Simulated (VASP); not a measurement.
# Na (Fd-3m) in VASP: further runs, part 2 of 2

VASP 6.6.1. Earlier steps stand in the parts before.

## Step 5: Single point, LDA (24.09 Å³/atom)

This run uses another cell than the first one, of 24.09 Å³/atom.

INCAR reads:

```
  PREC = Accurate
  ENCUT = 520
  EDIFF = 1E-7
  ISMEAR = -1
  SIGMA = 0.08
  LREAL = F
  LASPH = T
  NELM = 100
  ALGO = Normal
  ISIF = 2
  LWAVE = F
  LCHARG = F
  NBANDS = 14
```

KPOINTS reads:

```
regular mesh
0
Gamma
  10 10 10
```

POSCAR reads:

```
Na
1.0
    0.0000000000      2.8882436037      2.8882436037
    2.8882436037      0.0000000000      2.8882436037
    2.8882436037      2.8882436037      0.0000000000
Na
2
Direct
   -0.1250000000     -0.1250000000     -0.1250000000
    0.1250000000      0.1250000000      0.1250000000
```

Potentials or basis: VASP PAW LDA potentials, release 64 (Na_pv).

Started as:

```
> cat potpaw_LDA.64/Na_pv/POTCAR > POTCAR
> mpirun -np 1 vasp_std > vasp.out
```

OUTCAR:

```text
PREC = Accurate
   ENCUT = 520
   EDIFF = 1E-7
   ISMEAR = -1
   LREAL = F
   LASPH = T
   NELM = 100
   ISIF = 2

 ion  position               nearest neighbor table
   1  0.875  0.875  0.875-   2 2.50   2 2.50   2 2.50   2 2.50
   2  0.125  0.125  0.125-   1 2.50   1 2.50   1 2.50   1 2.50

  LATTYP: Found a face centered cubic cell.
 ALAT       =     5.7764872074

  Lattice vectors:

 A1 = (   0.0000000000,   2.8882436037,   2.8882436037)
 A2 = (   2.8882436037,   0.0000000000,   2.8882436037)
 A3 = (   2.8882436037,   2.8882436037,   0.0000000000)

Analysis of symmetry for initial positions (statically):
=====================================================================
 Subroutine PRICEL returns:
 Original cell was already a primitive cell.

 Routine SETGRP: Setting up the symmetry group for a
 face centered cubic supercell.

 Subroutine GETGRP returns: Found 48 space group operations
 (whereof 12 operations were pure point group operations)
 out of a pool of 48 trial point group operations.

The static configuration has the point symmetry D_3d.
 The point group associated with its full space group is O_h .

Analysis of symmetry for dynamics (positions and initial velocities):
=====================================================================
 Subroutine PRICEL returns:
 Original cell was already a primitive cell.

 Routine SETGRP: Setting up the symmetry group for a
 face centered cubic supercell.

 Subroutine GETGRP returns: Found 48 space group operations
 (whereof 12 operations were pure point group operations)
 out of a pool of 48 trial point group operations.

The dynamic configuration has the point symmetry D_3d.
 The point group associated with its full space group is O_h .

 Subroutine INISYM returns: Found 48 space group operations
 (whereof 12 operations are pure point group operations),
 and found     1 'primitive' translations

----------------------------------------------------------------------------------------

                                     Primitive cell

  volume of cell :      48.1872

  direct lattice vectors                    reciprocal lattice vectors
[... 119 lines left out ...]
  energy-cutoff  :      520.00
  volume of cell :       48.19
 maximum number of plane-waves:      1315
   NGX = 15   NGY = 15   NGZ = 15

 number of electron      14.0000017 magnetization

 Free energy of the ion-electron system (eV)
  ---------------------------------------------------
  ext. energy  EPLUGINS =         0.00000000
  ---------------------------------------------------
  free energy    TOTEN  =        -1.47494864 eV

  energy without entropy =       -1.46017955  energy(sigma->0) =       -1.46756409

 E-fermi :   1.9156     XC(G=0):  -8.0466

 val. band max:        1.8645786226   @ k =  -0.4000   0.2000   0.0000
 cond. band min:       1.9480513074   @ k =  -0.3000   0.4000   0.1000
 fundamental gap:      0.0834726848
 Fermi energy:         1.9155862594

 k-point     1 :       0.0000    0.0000    0.0000
  band No.  band energies     occupation
      1     -24.1815      2.00000
      2     -24.1815      2.00000
      3     -24.1815      2.00000
      4     -23.8816      2.00000
      5     -23.8816      2.00000
      6     -23.8816      2.00000
      7      -2.4985      2.00000
      8       9.4303      0.00000
      9       9.4303      0.00000
     10       9.4303      0.00000
     11       9.5947      0.00000
     12       9.5947      0.00000
     13       9.5947      0.00000
     14      12.0766      0.00000
[... 377 lines left out ...]
      1     -24.2577      2.00000
      2     -24.2534      2.00000
      3     -24.1111      2.00000
      4     -23.9728      2.00000
      5     -23.8155      2.00000
      6     -23.8130      2.00000
      7      -0.1411      2.00000
      8       4.7107      0.00000
      9       5.1900      0.00000
     10       6.2742      0.00000
     11       7.1391      0.00000
     12       8.3350      0.00000
     13      13.4788      0.00000
     14      15.2040      0.00000

 [... further k-points ...]

------------------------ aborting loop because EDIFF is reached ----------------------------------------

  FORCE on cell =-STRESS in cart. coord.  units (eV):
  Direction    XX          YY          ZZ          XY          YZ          ZX
  --------------------------------------------------------------------------------------
  -------------------------------------------------------------------------------------
  Total        2.4916871      2.4916871      2.4916871      0.0000000      0.0000000      0.0000000
  in kB       82.8462079     82.8462079     82.8462079      0.0000000      0.0000000      0.0000000
  external PRESSURE =      82.8462079 kB  Pullay stress =       0.0000000 kB

 VOLUME and BASIS-vectors are now :
 -----------------------------------------------------------------------------
  energy-cutoff  :      520.00
  volume of cell :       48.19
      direct lattice vectors                 reciprocal lattice vectors
     0.000000000  2.888243604  2.888243604    -0.173115592  0.173115592  0.173115592
     2.888243604  0.000000000  2.888243604     0.173115592 -0.173115592  0.173115592
     2.888243604  2.888243604  0.000000000     0.173115592  0.173115592 -0.173115592

 POSITION                                       TOTAL-FORCE (eV/Angst)
 -----------------------------------------------------------------------------------
      5.05443      5.05443      5.05443         0.000000      0.000000      0.000000
      0.72206      0.72206      0.72206        -0.000000     -0.000000     -0.000000
 -----------------------------------------------------------------------------------
    total drift:                               -0.000000      0.000000      0.000000

  FREE ENERGIE OF THE ION-ELECTRON SYSTEM (eV)
  ---------------------------------------------------
  free  energy   TOTEN  =        -1.4749486366 eV

  energy  without entropy=       -1.4601795511  energy(sigma->0) =       -1.46756409
```

OSZICAR:

```text
N       E                     dE             d eps       ncg     rms          rms(c)
DAV:   1     0.104994007489E+03    0.10499E+03   -0.79719E+03  1316   0.109E+03
DAV:   2     0.228034189816E+01   -0.10271E+03   -0.10108E+03  1358   0.296E+02
DAV:   3    -0.147093842780E+01   -0.37513E+01   -0.37477E+01  1664   0.621E+01
DAV:   4    -0.151530500991E+01   -0.44367E-01   -0.44365E-01  1502   0.727E+00
DAV:   5    -0.151613771929E+01   -0.83271E-03   -0.83270E-03  1702   0.980E-01    0.602E-01
DAV:   6    -0.149132957714E+01    0.24808E-01   -0.59761E-03  1934   0.112E+00    0.368E-01
DAV:   7    -0.147511109164E+01    0.16218E-01   -0.10121E-02  1944   0.104E+00    0.466E-02
DAV:   8    -0.147494679535E+01    0.16430E-03   -0.11630E-03  1576   0.520E-01    0.651E-03
DAV:   9    -0.147494825754E+01   -0.14622E-05   -0.11730E-05  1706   0.318E-02    0.420E-03
DAV:  10    -0.147494863411E+01   -0.37657E-06   -0.47227E-07  1532   0.763E-03    0.681E-04
DAV:  11    -0.147494863665E+01   -0.25348E-08   -0.11981E-08  1060   0.160E-03
   1 F= -.14749486E+01 E0= -.14675641E+01  d E =-.147691E-01
```

Run time: 21 s. Hardware: 1 thread of Intel Xeon Platinum 8275CL at 3.00GHz (Skylake/Cascade Lake), shared host; peak memory 0.15 GiB.

Results:

```
Free energy            : -1.4749 eV
Pressure               : 8.3 GPa
Band gap on the k mesh : zero (bands 7 and 8 overlap by 1.57 eV)
```

Levels at points of the mesh, in eV from the Fermi level:
```
           k point  band 5  band 6  band 7  band 8  band 9  band 10
(0.00, 0.00, 0.00)  -25.80  -25.80   -4.41    7.51    7.51     7.51
(0.50, 0.00, 0.00)  -25.76  -25.76   -1.09   -0.88    6.44     6.44
(0.50, 0.50, 0.00)  -25.72  -25.72    0.07    0.07    3.97     3.97
```

Caveat: the cell stands under pressure.

The gap in the log of VASP goes by the Fermi energy; the results here count the filled bands.